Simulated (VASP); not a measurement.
# SiC (F-43m) in VASP: further runs

SiC is run at these levels: r2SCAN; tasks: relaxation of cell and atoms, single point.

Program: VASP 6.6.1. These are calculated values, not measurements. Logs are shortened: lines on timing, memory, paths and dates and some standing lists are left out, and cuts for length are marked.

## Step 1: The cell of the first run

Symmetry: F-43m, No. 216, cubic system. The conventional cell has a = 4.360 Å, b = 4.360 Å, c = 4.360 Å, α = 90.00°, β = 90.00°, γ = 90.00°. Si (site symmetry -43m) has 4 C at 1.89 Å within 2.5 Å. C (site symmetry -43m) has 4 Si at 1.89 Å within 2.5 Å.

## Step 2: Relaxation of cell and atoms, r2SCAN

POSCAR reads:

```
SiC
1.0
    0.0000000000      2.1800000000      2.1800000000
    2.1800000000      0.0000000000      2.1800000000
    2.1800000000      2.1800000000      0.0000000000
Si C
1 1
Direct
    0.0000000000      0.0000000000      0.0000000000
    0.2500000000      0.2500000000      0.2500000000
```

INCAR.step1 reads:

```
PREC     = Accurate       # precision mode
ENCUT    = 660            # plane-wave cutoff, eV
ISMEAR   = 0              # smearing method
SIGMA    = 0.02           # smearing width, eV
LREAL    = F              # projectors in reciprocal space
LASPH    = T              # aspherical terms in the spheres
NELM     = 120            # most SCF steps
GGA      = PE             # functional
ALGO     = Normal         # electronic algorithm
EDIFF    = 1E-5           # SCF threshold, eV
LWAVE    = T              # write WAVECAR
LCHARG   = F              # write CHGCAR
GGA_COMPAT= F            
IBRION   = 2              # ionic algorithm
ISIF     = 3              # what is computed and relaxed
EDIFFG   = -0.005         # ionic threshold
NELMIN   = 4            
NSW      = 100            # ionic steps
```

INCAR.step2 reads:

```
PREC     = Accurate       # precision mode
ENCUT    = 660            # plane-wave cutoff, eV
EDIFF    = 1E-7           # SCF threshold, eV
ISMEAR   = 0              # smearing method
SIGMA    = 0.02           # smearing width, eV
LREAL    = F              # projectors in reciprocal space
LASPH    = T              # aspherical terms in the spheres
NELM     = 120            # most SCF steps
ALGO     = Normal         # electronic algorithm
ISIF     = 3              # what is computed and relaxed
LWAVE    = F              # write WAVECAR
LCHARG   = F              # write CHGCAR
METAGGA  = R2SCAN         # meta-GGA
LMIXTAU  = T            
IBRION   = 2              # ionic algorithm
NSW      = 100            # ionic steps
EDIFFG   = -0.002         # ionic threshold
ISTART   = 1            
GGA_COMPAT= F            
NELMIN   = 4
```

KPOINTS reads:

```
regular mesh
0
Gamma
  10 10 10
```

Potentials or basis: VASP PAW PBE potentials, release 64 (Si, C).

Run with:

```bash
cat potpaw_PBE.64/Si/POTCAR potpaw_PBE.64/C/POTCAR > POTCAR
cp INCAR.step1 INCAR
mpirun -np 1 vasp_std > vasp.out
cp INCAR.step2 INCAR
mpirun -np 1 vasp_std > vasp.out
```

OUTCAR:

```text
PREC = Accurate
   ENCUT = 660
   EDIFF = 1E-7
   ISMEAR = 0
   LREAL = F
   LASPH = T
   NELM = 120
   ISIF = 3
   METAGGA = R2SCAN
   IBRION = 2
   NSW = 100
   EDIFFG = -0.002
   ISTART = 1
   NELMIN = 4

 ion  position               nearest neighbor table
   1  0.000  0.000  0.000-   2 1.89   2 1.89   2 1.89   2 1.89
   2  0.250  0.250  0.250-   1 1.89   1 1.89   1 1.89   1 1.89

  LATTYP: Found a face centered cubic cell.
 ALAT       =     4.3600000000

  Lattice vectors:

 A1 = (   0.0000000000,   2.1800000000,   2.1800000000)
 A2 = (   2.1800000000,   0.0000000000,   2.1800000000)
 A3 = (   2.1800000000,   2.1800000000,   0.0000000000)

Analysis of symmetry for initial positions (statically):
=====================================================================
 Subroutine PRICEL returns:
 Original cell was already a primitive cell.

 Routine SETGRP: Setting up the symmetry group for a
 face centered cubic supercell.

 Subroutine GETGRP returns: Found 24 space group operations
 (whereof 24 operations were pure point group operations)
 out of a pool of 48 trial point group operations.

The static configuration has the point symmetry T_d .

Analysis of symmetry for dynamics (positions and initial velocities):
=====================================================================
 Subroutine PRICEL returns:
 Original cell was already a primitive cell.

 Routine SETGRP: Setting up the symmetry group for a
 face centered cubic supercell.

 Subroutine GETGRP returns: Found 24 space group operations
 (whereof 24 operations were pure point group operations)
 out of a pool of 48 trial point group operations.

The dynamic configuration has the point symmetry T_d .

 Subroutine INISYM returns: Found 24 space group operations
 (whereof 24 operations are pure point group operations),
 and found     1 'primitive' translations

----------------------------------------------------------------------------------------

                                     Primitive cell

  volume of cell :      20.7205

  direct lattice vectors                    reciprocal lattice vectors
     0.000000000  2.180000000  2.180000000    -0.229357798  0.229357798  0.229357798
     2.180000000  0.000000000  2.180000000     0.229357798 -0.229357798  0.229357798
     2.180000000  2.180000000  0.000000000     0.229357798  0.229357798 -0.229357798

  length of vectors
     3.082985566  3.082985566  3.082985566     0.397259360  0.397259360  0.397259360

  position of ions in fractional coordinates (direct lattice)
     0.000000000  0.000000000  0.000000000
     0.250000000  0.250000000  0.250000000

  ion indices of the primitive-cell ions
   primitive index   ion index
                 1           1
                 2           2

----------------------------------------------------------------------------------------

 KPOINTS: regular mesh

Automatic generation of k-mesh.
 Grid dimensions read from file:
 generate k-points for:   10   10   10

 Generating k-lattice:

  Cartesian coordinates                     Fractional coordinates (reciprocal lattice)
    -0.022935780  0.022935780  0.022935780     0.100000000  0.000000000  0.000000000
     0.022935780 -0.022935780  0.022935780     0.000000000  0.100000000  0.000000000
     0.022935780  0.022935780 -0.022935780     0.000000000  0.000000000  0.100000000

  Length of vectors
     0.039725936  0.039725936  0.039725936

  Shift w.r.t. Gamma in fractional coordinates (k-lattice)
     0.000000000  0.000000000  0.000000000

 Subroutine IBZKPT returns following result:
 ===========================================

 Found     47 irreducible k-points:

 Following reciprocal coordinates:
            Coordinates               Weight
  0.000000  0.000000  0.000000      1.000000
  0.100000  0.000000  0.000000      8.000000
  0.200000  0.000000  0.000000      8.000000
  0.300000  0.000000  0.000000      8.000000
  0.400000  0.000000  0.000000      8.000000
  0.500000  0.000000  0.000000      4.000000
[... 16 lines left out ...]
  0.300000  0.300000  0.000000      6.000000
  0.400000  0.300000  0.000000     24.000000
 [... further k-points ...]
   k-points           NKPTS =     47   k-points in BZ     NKDIM =     47   number of bands    NBANDS=      8
   number of dos      NEDOS =    301   number of ions     NIONS =      2
   total plane-waves  NPLWV =  21952
   dimension x,y,z NGX =    28 NGY =   28 NGZ =   28
   dimension x,y,z NGXF=    56 NGYF=   56 NGZF=   56
   ions per type =               1   1
   NGX,Y,Z   is equivalent  to a cutoff of  15.10, 15.10, 15.10 a.u.
   NGXF,Y,Z  is equivalent  to a cutoff of  30.20, 30.20, 30.20 a.u.
 SYSTEM =  unknown system
   PREC   = accura    normal or accurate (medium, high low for compatibility)
   ISTART =      1    job   : 0-new  1-cont  2-samecut
   ICHARG =      0    charge: 1-file 2-atom 10-const
   ISPIN  =      1    spin polarized calculation?
   LNONCOLLINEAR =      F non collinear calculations
   LSORBIT =      F    spin-orbit coupling
   LASPH  =      T    aspherical Exc in radial PAW
   ENCUT  =  660.0 eV  48.51 Ry    6.96 a.u.   6.46  6.46  6.46*2*pi/ulx,y,z
   NELM   =    120;   NELMIN=  4; NELMDL=  0     # of ELM steps
   EDIFF  = 0.1E-06   stopping-criterion for ELM
   LREAL  =      F    real-space projection
   EDIFFG = -.2E-02   stopping-criterion for IOM
   NSW    =    100    number of steps for IOM
   IBRION =      2    ionic relax: 0-MD 1-quasi-New 2-CG
   NFREE  =      1    steps in history (QN), initial steepest desc. (CG)
   ISIF   =      3    stress and relaxation
   ISYM   =      2    0-nonsym 1-usesym 2-fastsym
   POTIM  = 0.5000    time-step for ionic-motion
   TEBEG  =    0.0;   TEEND  =   0.0 temperature during run
   PSTRESS=    0.0 pullay stress
   NELECT =       8.0000    total number of electrons
   NUPDOWN=      -1.0000    fix difference up-down
   EMIN   =  10.00;   EMAX   =-10.00  energy-range for DOS
   EFERMI =   0.00;   METHOD = LEGACY
   ISMEAR =     0;   SIGMA  =   0.02  broadening in eV -4-tet -1-fermi 0-gaus
   EFERMI_NEDOS =   21; number of points for ismear=-14 and -15
   IALGO  =     38    algorithm
   IMIX   =      4    mixing-type and parameters
     AMIX     =   0.40;   BMIX     =  1.00
     AMIX_MAG =   1.60;   BMIX_MAG =  1.00
  volume/ion in A,a.u.               =      10.36        69.91
  Fermi-wavevector in a.u.,A,eV,Ry     =   1.192079  2.252702 19.334588  1.421052
  Thomas-Fermi vector in A             =   2.328126
   LORBIT       =      0    0 simple, 1 ext, 2 COOP (PROOUT), +10 PAW based schemes
   METAGGA = R2SCAN    functional components
   LHFCALC =     F    Hartree Fock is set to
   AEXX    =    0.0000 exact exchange contribution
   IVDW    =     0    specifies the selected vdW correction
   LEPSILON=     F    determine dielectric tensor
   LRPA    =     F    only Hartree local field effects (RPA)
 conjugate gradient relaxation of ions
 non-spin polarized calculation
 Gauss-broadening in eV      SIGMA  =   0.02
  energy-cutoff  :      660.00
  volume of cell :       20.72
 maximum number of plane-waves:       821
 NGX is ok and might be reduce to    28

--------------------------------------- Ionic step        1  -------------------------------------------

 number of electron       8.0000000 magnetization

 Free energy of the ion-electron system (eV)
  ---------------------------------------------------
  ext. energy  EPLUGINS =         0.00000000
  ---------------------------------------------------
  free energy    TOTEN  =       -19.33137183 eV

  energy without entropy =      -19.33137183  energy(sigma->0) =      -19.33137183

------------------------ aborting loop because EDIFF is reached ----------------------------------------

  FORCE on cell =-STRESS in cart. coord.  units (eV):
  Direction    XX          YY          ZZ          XY          YZ          ZX
  --------------------------------------------------------------------------------------
  -------------------------------------------------------------------------------------
  Total       -0.1256283     -0.1256283     -0.1256283     -0.0000000     -0.0000000      0.0000000
  in kB       -9.7140133     -9.7140133     -9.7140133     -0.0000000     -0.0000000      0.0000000
  external PRESSURE =      -9.7140133 kB  Pullay stress =       0.0000000 kB
[... 57 lines left out ...]
  energy  without entropy=      -19.3313054123  energy(sigma->0) =      -19.33130541

--------------------------------------- Ionic step        3  -------------------------------------------

 number of electron       8.0000000 magnetization

 Free energy of the ion-electron system (eV)
  ---------------------------------------------------
  ext. energy  EPLUGINS =         0.00000000
  ---------------------------------------------------
  free energy    TOTEN  =       -19.33164318 eV

  energy without entropy =      -19.33164318  energy(sigma->0) =      -19.33164318

 E-fermi :   8.1927     XC(G=0): -11.9473

 val. band max:        8.0128994307   @ k =   0.0000   0.0000   0.0000
 cond. band min:       9.7379709774   @ k =   0.5000   0.5000   0.0000
 fundamental gap:      1.7250715468
 Fermi energy:         8.1927297418

 k-point     1 :       0.0000    0.0000    0.0000
  band No.  band energies     occupation
      1      -8.1886      2.00000
      2       8.0129      2.00000
      3       8.0129      2.00000
      4       8.0129      2.00000
      5      14.8847      0.00000
      6      15.8861      0.00000
      7      15.8861      0.00000
      8      15.8861      0.00000
[... 243 lines left out ...]
 k-point    24 :       0.4000    0.3000    0.0000
  band No.  band energies     occupation
      1      -4.9467      2.00000
      2       2.1747      2.00000
      3       4.7363      2.00000
      4       5.2630      2.00000
      5      11.3149      0.00000
      6      14.1891      0.00000
      7      20.5459      0.00000
      8      20.8466      0.00000

 [... further k-points ...]

------------------------ aborting loop because EDIFF is reached ----------------------------------------

  FORCE on cell =-STRESS in cart. coord.  units (eV):
  Direction    XX          YY          ZZ          XY          YZ          ZX
  --------------------------------------------------------------------------------------
  -------------------------------------------------------------------------------------
  Total       -0.0000182     -0.0000182     -0.0000182      0.0000000      0.0000000      0.0000000
  in kB       -0.0014145     -0.0014145     -0.0014145      0.0000000      0.0000000      0.0000000
  external PRESSURE =      -0.0014145 kB  Pullay stress =       0.0000000 kB
[... 17 lines left out ...]
  FREE ENERGIE OF THE ION-ELECTRON SYSTEM (eV)
  ---------------------------------------------------
  free  energy   TOTEN  =       -19.3316431819 eV

  energy  without entropy=      -19.3316431819  energy(sigma->0) =      -19.33164318

 reached required accuracy - stopping structural energy minimisation
```

Run time: 2.2 min. Hardware: 1 thread of Intel Xeon 8481C, shared host; peak memory 0.16 GiB.

Results:

```yaml
Free_energy: -19.3316 eV
Relaxed_volume: 10.32 Å³/atom
Relaxed_cell: a = 3.079 Å, b = 3.079 Å, c = 3.079 Å, α = 60.00°, β = 60.00°, γ = 60.00°
Space_group_after_relaxing_to_0.1_Å: F-43m (No. 216)
Energy_gained_by_relaxing: 0.1 meV/atom
Ionic_steps: 3
Pressure_after_relaxing: 0.0 GPa
Band_gap_on_the_k_mesh: 1.73 eV (least direct gap 5.06 eV)
```

Step by step:
```csv
step,energy change (eV),largest force (eV/Å),pressure (GPa),volume (Å³)
1,0.0000,0.0000,-0.97,20.72
2,0.0001,0.0000,1.10,20.53
3,-0.0003,0.0000,0.00,20.63
```

Final structure:
```
CELL_PARAMETERS angstrom
0.00000 2.17687 2.17687
2.17687 0.00000 2.17687
2.17687 2.17687 0.00000
ATOMIC_POSITIONS crystal
Si 0.00000 0.00000 0.00000
C 0.25000 0.25000 0.25000
```

Caveat: the PAW data sets were made with another functional, which shifts forces and pressure a little.

## Step 3: Single point, r2SCAN

POSCAR is that of step 2.

INCAR.step1 reads:

```
SYSTEM = SiC
ALGO = Normal
EDIFF = 1E-5
ENCUT = 660
GGA = PE
GGA_COMPAT = .FALSE.
ISMEAR = 0
LASPH = .TRUE.
LCHARG = .FALSE.
LREAL = .FALSE.
LWAVE = .TRUE.
NBANDS = 11
NELM = 120
PREC = Accurate
SIGMA = 0.1
```

INCAR.step2 reads:

```
SYSTEM = SiC
ALGO = Normal
EDIFF = 1E-6
ENCUT = 660
GGA_COMPAT = .FALSE.
ISIF = 2
ISMEAR = 0
ISTART = 1
LASPH = .TRUE.
LCHARG = .FALSE.
LMIXTAU = .TRUE.
LREAL = .FALSE.
LWAVE = .FALSE.
METAGGA = R2SCAN
NBANDS = 11
NELM = 120
PREC = Accurate
SIGMA = 0.1
```

KPOINTS reads:

```
k-points
0
G
  8 8 8
  0 0 0
```

Potentials or basis: VASP PAW PBE potentials, release 64 (Si, C).

Run with:

```bash
cat potpaw_PBE.64/Si/POTCAR potpaw_PBE.64/C/POTCAR > POTCAR
cp INCAR.step1 INCAR
mpirun -np 1 vasp_std > vasp.out
cp INCAR.step2 INCAR
mpirun -np 1 vasp_std > vasp.out
```

OUTCAR:

```text
SYSTEM = SiC
   EDIFF = 1E-6
   ENCUT = 660
   ISIF = 2
   ISMEAR = 0
   ISTART = 1
   LASPH = .TRUE.
   LREAL = .FALSE.
   METAGGA = R2SCAN
   NELM = 120
   PREC = Accurate

 ion  position               nearest neighbor table
   1  0.000  0.000  0.000-   2 1.89   2 1.89   2 1.89   2 1.89
   2  0.250  0.250  0.250-   1 1.89   1 1.89   1 1.89   1 1.89

  LATTYP: Found a face centered cubic cell.
 ALAT       =     4.3600000000

  Lattice vectors:

[... 523 lines left out ...]

------------------------ aborting loop because EDIFF is reached ----------------------------------------

  FORCE on cell =-STRESS in cart. coord.  units (eV):
  Direction    XX          YY          ZZ          XY          YZ          ZX
  --------------------------------------------------------------------------------------
  -------------------------------------------------------------------------------------
  Total       -0.1235835     -0.1235835     -0.1235835      0.0000000      0.0000000      0.0000000
  in kB       -9.5558970     -9.5558970     -9.5558970      0.0000000      0.0000000      0.0000000
  external PRESSURE =      -9.5558970 kB  Pullay stress =       0.0000000 kB

 VOLUME and BASIS-vectors are now :
 -----------------------------------------------------------------------------
  energy-cutoff  :      660.00
  volume of cell :       20.72
      direct lattice vectors                 reciprocal lattice vectors
     0.000000000  2.180000000  2.180000000    -0.229357798  0.229357798  0.229357798
     2.180000000  0.000000000  2.180000000     0.229357798 -0.229357798  0.229357798
     2.180000000  2.180000000  0.000000000     0.229357798  0.229357798 -0.229357798

 POSITION                                       TOTAL-FORCE (eV/Angst)
 -----------------------------------------------------------------------------------
      0.00000      0.00000      0.00000        -0.000000      0.000000      0.000000
      1.09000      1.09000      1.09000         0.000000     -0.000000     -0.000000
 -----------------------------------------------------------------------------------
    total drift:                               -0.000000     -0.000000     -0.000000

  FREE ENERGIE OF THE ION-ELECTRON SYSTEM (eV)
  ---------------------------------------------------
  free  energy   TOTEN  =       -19.3304549764 eV

  energy  without entropy=      -19.3304549764  energy(sigma->0) =      -19.33045498
```

OUTCAR.step1:

```text
SYSTEM = SiC
   EDIFF = 1E-5
   ENCUT = 660
   GGA = PE
   ISMEAR = 0
   LASPH = .TRUE.
   LREAL = .FALSE.
[... 557 lines left out ...]
      0.00000      0.00000      0.00000        -0.000000      0.000000     -0.000000
      1.09000      1.09000      1.09000         0.000000     -0.000000      0.000000
 -----------------------------------------------------------------------------------
    total drift:                               -0.000000     -0.000000     -0.000000

  FREE ENERGIE OF THE ION-ELECTRON SYSTEM (eV)
  ---------------------------------------------------
  free  energy   TOTEN  =       -15.0605016310 eV

  energy  without entropy=      -15.0605016310  energy(sigma->0) =      -15.06050163
```

OSZICAR.step1:

```text
N       E                     dE             d eps       ncg     rms          rms(c)
DAV:   1     0.813917159473E+01    0.81392E+01   -0.45247E+03   638   0.752E+02
DAV:   2    -0.161613531712E+02   -0.24301E+02   -0.23117E+02   814   0.125E+02
DAV:   3    -0.169085758442E+02   -0.74722E+00   -0.74566E+00   793   0.186E+01
DAV:   4    -0.169114662679E+02   -0.28904E-02   -0.28900E-02   751   0.143E+00
DAV:   5    -0.169114787849E+02   -0.12517E-04   -0.12517E-04   767   0.900E-02    0.879E+00
DAV:   6    -0.151178727812E+02    0.17936E+01   -0.64828E+00   713   0.114E+01    0.388E+00
DAV:   7    -0.150680649125E+02    0.49808E-01   -0.38008E-01   770   0.353E+00    0.177E+00
DAV:   8    -0.150602734894E+02    0.77914E-02   -0.20124E-02   719   0.952E-01    0.171E-01
DAV:   9    -0.150603887683E+02   -0.11528E-03   -0.16009E-03   810   0.230E-01    0.112E-01
DAV:  10    -0.150604993696E+02   -0.11060E-03   -0.23638E-04   719   0.937E-02    0.260E-02
DAV:  11    -0.150605016310E+02   -0.22614E-05   -0.42571E-05   752   0.339E-02
   1 F= -.15060502E+02 E0= -.15060502E+02  d E =-.185012E-15
```

Run time: 29 s. Hardware: 1 thread of Intel Xeon 8481C, shared host; peak memory 0.16 GiB.

Results:

* Free energy: -19.3305 eV
* Pressure: -1.0 GPa
* Band gap on the k mesh: 1.73 eV (least direct gap 5.06 eV)

Caveat: the PAW data sets were made with another functional, which shifts forces and pressure a little. A k mesh can miss the band edges.

(Part 1 of 2 ends here.)
